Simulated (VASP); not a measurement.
# C (Fd-3m) in VASP: single point with PBE

Aim: the single point of C with PBE.

Everything below comes from runs of VASP 6.6.1. Logs are shortened: lines on timing, memory, paths and dates and some standing lists are left out, and cuts for length are marked.

## (1) The cell of the first run

Symmetry: Fd-3m, No. 227, cubic system. Conventional cell: a = 3.572 Å, b = 3.572 Å, c = 3.572 Å, α = 90.00°, β = 90.00°, γ = 90.00°. Within 2.1 Å of C (site symmetry -43m) lie 4 C at 1.55 Å.

## (2) Single point, PBE, non-collinear spin, zero start, spin-orbit coupling

INCAR

```
SYSTEM = C
ALGO = Normal
EDIFF = 1E-6
ENCUT = 600
GGA = PE
GGA_COMPAT = .FALSE.
ISIF = 2
ISMEAR = 0
LASPH = .TRUE.
LCHARG = .FALSE.
LNONCOLLINEAR = .TRUE.
LORBIT = 11
LORBMOM = .TRUE.
LREAL = .FALSE.
LSORBIT = .TRUE.
LWAVE = .FALSE.
MAGMOM = 0 0 0 0 0 0
NBANDS = 20
NELM = 200
PREC = Accurate
SIGMA = 0.02
```

KPOINTS

```
k-points
0
G
  12 12 12
  0 0 0
```

POSCAR

```
C
1.0
    0.0000000000      1.7857952412      1.7857952412
    1.7857952412      0.0000000000      1.7857952412
    1.7857952412      1.7857952412      0.0000000000
C
2
Direct
    0.5000000000      0.5000000000      0.5000000000
    0.7500000000      0.7500000000      0.7500000000
```

Potentials or basis: VASP PAW PBE potentials, release 64 (C).

Launch:

```sh
> cat potpaw_PBE.64/C/POTCAR > POTCAR
> mpirun -np 1 vasp_ncl > vasp.out
```

OUTCAR:

```text
SYSTEM = C
   EDIFF = 1E-6
   ENCUT = 600
   GGA = PE
   ISIF = 2
   ISMEAR = 0
   LASPH = .TRUE.
   LNONCOLLINEAR = .TRUE.
   LORBIT = 11
   LREAL = .FALSE.
   LSORBIT = .TRUE.
   NELM = 200
   PREC = Accurate

 ion  position               nearest neighbor table
   1  0.500  0.500  0.500-   2 1.55   2 1.55   2 1.55   2 1.55
   2  0.750  0.750  0.750-   1 1.55   1 1.55   1 1.55   1 1.55

  LATTYP: Found a face centered cubic cell.
 ALAT       =     3.5715904824

  Lattice vectors:

 A1 = (   0.0000000000,   1.7857952412,   1.7857952412)
 A2 = (   1.7857952412,   0.0000000000,   1.7857952412)
 A3 = (   1.7857952412,   1.7857952412,   0.0000000000)

Analysis of symmetry for initial positions (statically):
=====================================================================
 Subroutine PRICEL returns:
 Original cell was already a primitive cell.

 Routine SETGRP: Setting up the symmetry group for a
 face centered cubic supercell.

 Subroutine GETGRP returns: Found 48 space group operations
 (whereof 24 operations were pure point group operations)
 out of a pool of 48 trial point group operations.

The static configuration has the point symmetry T_d .
 The point group associated with its full space group is O_h .

Analysis of symmetry for dynamics (positions and initial velocities):
=====================================================================
 Subroutine PRICEL returns:
 Original cell was already a primitive cell.

 Routine SETGRP: Setting up the symmetry group for a
 face centered cubic supercell.

 Subroutine GETGRP returns: Found 48 space group operations
 (whereof 24 operations were pure point group operations)
 out of a pool of 48 trial point group operations.

The dynamic configuration has the point symmetry T_d .
 The point group associated with its full space group is O_h .

Analysis of structural, dynamic, and magnetic symmetry:
=====================================================================
 Subroutine PRICEL returns:
 Original cell was already a primitive cell.

 Routine SETGRP: Setting up the symmetry group for a
 face centered cubic supercell.

 Subroutine GETGRP returns: Found 48 space group operations
 (whereof 24 operations were pure point group operations)
 out of a pool of 48 trial point group operations.

The overall configuration has the point symmetry T_d .
 The point group associated with its full space group is O_h .

 Subroutine INISYM returns: Found 48 space group operations
 (whereof 24 operations are pure point group operations),
 and found     1 'primitive' translations

----------------------------------------------------------------------------------------

                                     Primitive cell

  volume of cell :      11.3900

  direct lattice vectors                    reciprocal lattice vectors
     0.000000000  1.785795241  1.785795241    -0.279987307  0.279987307  0.279987307
     1.785795241  0.000000000  1.785795241     0.279987307 -0.279987307  0.279987307
     1.785795241  1.785795241  0.000000000     0.279987307  0.279987307 -0.279987307

  length of vectors
     2.525495850  2.525495850  2.525495850     0.484952241  0.484952241  0.484952241

  position of ions in fractional coordinates (direct lattice)
     0.500000000  0.500000000  0.500000000
     0.750000000  0.750000000  0.750000000

  ion indices of the primitive-cell ions
   primitive index   ion index
                 1           1
                 2           2

----------------------------------------------------------------------------------------

 KPOINTS: k-points

Automatic generation of k-mesh.
 Grid dimensions read from file:
 generate k-points for:   12   12   12

 Generating k-lattice:

  Cartesian coordinates                     Fractional coordinates (reciprocal lattice)
    -0.023332276  0.023332276  0.023332276     0.083333333  0.000000000  0.000000000
     0.023332276 -0.023332276  0.023332276     0.000000000  0.083333333  0.000000000
     0.023332276  0.023332276 -0.023332276     0.000000000  0.000000000  0.083333333
[... 95 lines left out ...]

 number of electron       7.9999999 magnetization       0.0000000      0.0000000      0.0000000

 number of electron       7.9999999 magnetization       0.0000000      0.0000000     -0.0000000

 Free energy of the ion-electron system (eV)
  ---------------------------------------------------
  ext. energy  EPLUGINS =         0.00000000
  ---------------------------------------------------
  free energy    TOTEN  =       -18.19050605 eV

  energy without entropy =      -18.19050605  energy(sigma->0) =      -18.19050605

 E-fermi :   9.7560     XC(G=0): -13.2302

 val. band max:        9.6742578796   @ k =   0.0000   0.0000   0.0000
 cond. band min:      13.8139081855   @ k =   0.3333   0.3333   0.0000
 fundamental gap:      4.1396503059
 Fermi energy:         9.7560033973

 k-point     1 :       0.0000    0.0000    0.0000
  band No.  band energies     occupation
      1     -11.7520      1.00000
      2     -11.7520      1.00000
      3       9.6608      1.00000
      4       9.6608      1.00000
      5       9.6743      1.00000
      6       9.6743      1.00000
[... 541 lines left out ...]
     19      33.9686      0.00000
     20      34.1473      0.00000

 [... further k-points ...]

------------------------ aborting loop because EDIFF is reached ----------------------------------------

  FORCE on cell =-STRESS in cart. coord.  units (eV):
  Direction    XX          YY          ZZ          XY          YZ          ZX
  --------------------------------------------------------------------------------------
  -------------------------------------------------------------------------------------
  Total       -0.0011508     -0.0011508     -0.0011508     -0.0000000     -0.0000000      0.0000000
  in kB       -0.1618732     -0.1618732     -0.1618732     -0.0000000     -0.0000000      0.0000000
  external PRESSURE =      -0.1618732 kB  Pullay stress =       0.0000000 kB

 VOLUME and BASIS-vectors are now :
 -----------------------------------------------------------------------------
  energy-cutoff  :      600.00
  volume of cell :       11.39
      direct lattice vectors                 reciprocal lattice vectors
     0.000000000  1.785795241  1.785795241    -0.279987307  0.279987307  0.279987307
     1.785795241  0.000000000  1.785795241     0.279987307 -0.279987307  0.279987307
     1.785795241  1.785795241  0.000000000     0.279987307  0.279987307 -0.279987307

 POSITION                                       TOTAL-FORCE (eV/Angst)
 -----------------------------------------------------------------------------------
      1.78580      1.78580      1.78580        -0.000000     -0.000000     -0.000000
      2.67869      2.67869      2.67869         0.000000      0.000000      0.000000
 -----------------------------------------------------------------------------------
    total drift:                                0.000000     -0.000000     -0.000000

  FREE ENERGIE OF THE ION-ELECTRON SYSTEM (eV)
  ---------------------------------------------------
  free  energy   TOTEN  =       -18.1905060454 eV

  energy  without entropy=      -18.1905060454  energy(sigma->0) =      -18.19050605

 orbital moment (x)

 # of ion     p       tot
 --------------------------------
  1         0.000   0.000
  2        -0.000  -0.000
 --------------------------------
           -0.000  -0.000

 orbital moment (y)

 # of ion     p       tot
 --------------------------------
  1         0.000   0.000
  2         0.000   0.000
 --------------------------------
            0.000   0.000

 orbital moment (z)

 # of ion     p       tot
 --------------------------------
  1         0.000   0.000
  2         0.000   0.000
 --------------------------------
            0.000   0.000

 Spin-Orbit-Coupling matrix elements

 Ion:    1  E_soc:     -0.0000135
 l=   1
     0.0000000    -0.0000023    -0.0000023
    -0.0000023     0.0000000    -0.0000023
    -0.0000023    -0.0000023     0.0000000
 l=   2
     0.0000000     0.0000000     0.0000000     0.0000000     0.0000000
     0.0000000     0.0000000     0.0000000     0.0000000     0.0000000
     0.0000000     0.0000000     0.0000000     0.0000000     0.0000000
     0.0000000     0.0000000     0.0000000     0.0000000     0.0000000
     0.0000000     0.0000000     0.0000000     0.0000000     0.0000000
 l=   3
     0.0000000     0.0000000     0.0000000     0.0000000     0.0000000     0.0000000     0.0000000
     0.0000000     0.0000000     0.0000000     0.0000000     0.0000000     0.0000000     0.0000000
     0.0000000     0.0000000     0.0000000     0.0000000     0.0000000     0.0000000     0.0000000
     0.0000000     0.0000000     0.0000000     0.0000000     0.0000000     0.0000000     0.0000000
     0.0000000     0.0000000     0.0000000     0.0000000     0.0000000     0.0000000     0.0000000
     0.0000000     0.0000000     0.0000000     0.0000000     0.0000000     0.0000000     0.0000000
     0.0000000     0.0000000     0.0000000     0.0000000     0.0000000     0.0000000     0.0000000

 Ion:    2  E_soc:     -0.0000135
 l=   1
     0.0000000    -0.0000023    -0.0000023
    -0.0000023     0.0000000    -0.0000023
    -0.0000023    -0.0000023     0.0000000
 l=   2
     0.0000000     0.0000000     0.0000000     0.0000000     0.0000000
     0.0000000     0.0000000     0.0000000     0.0000000     0.0000000
     0.0000000     0.0000000     0.0000000     0.0000000     0.0000000
     0.0000000     0.0000000     0.0000000     0.0000000     0.0000000
     0.0000000     0.0000000     0.0000000     0.0000000     0.0000000
 l=   3
     0.0000000     0.0000000     0.0000000     0.0000000     0.0000000     0.0000000     0.0000000
     0.0000000     0.0000000     0.0000000     0.0000000     0.0000000     0.0000000     0.0000000
     0.0000000     0.0000000     0.0000000     0.0000000     0.0000000     0.0000000     0.0000000
     0.0000000     0.0000000     0.0000000     0.0000000     0.0000000     0.0000000     0.0000000
     0.0000000     0.0000000     0.0000000     0.0000000     0.0000000     0.0000000     0.0000000
     0.0000000     0.0000000     0.0000000     0.0000000     0.0000000     0.0000000     0.0000000
     0.0000000     0.0000000     0.0000000     0.0000000     0.0000000     0.0000000     0.0000000

 total charge

# of ion       s       p       d       tot
------------------------------------------
    1        0.827   1.744   0.000   2.571
    2        0.827   1.744   0.000   2.571
--------------------------------------------------
tot          1.654   3.489   0.000   5.142

 magnetization (x)

# of ion       s       p       d       tot
------------------------------------------
    1        0.000   0.000   0.000   0.000
    2        0.000   0.000   0.000   0.000
--------------------------------------------------
tot          0.000   0.000   0.000   0.000

 magnetization (y)

# of ion       s       p       d       tot
------------------------------------------
    1        0.000   0.000   0.000   0.000
    2        0.000   0.000   0.000   0.000
--------------------------------------------------
tot          0.000   0.000   0.000   0.000

 magnetization (z)

# of ion       s       p       d       tot
------------------------------------------
    1        0.000  -0.000   0.000  -0.000
    2        0.000  -0.000   0.000  -0.000
--------------------------------------------------
tot          0.000  -0.000   0.000  -0.000
```

Run time: 43 s. Hardware: 1 thread of Intel Xeon (Emerald Rapids), shared host; peak memory 0.16 GiB.

Results:

```yaml
Free_energy: -18.1905 eV
Pressure: 0.0 GPa
Net_moment: 0.00 μB per cell
Valence_electrons_inside_the_program's_atomic_spheres: C 2.57
```

Moments on the atoms (μB; x, y, z):
```
C   0.00 0.00 0.00
C   0.00 0.00 0.00
```
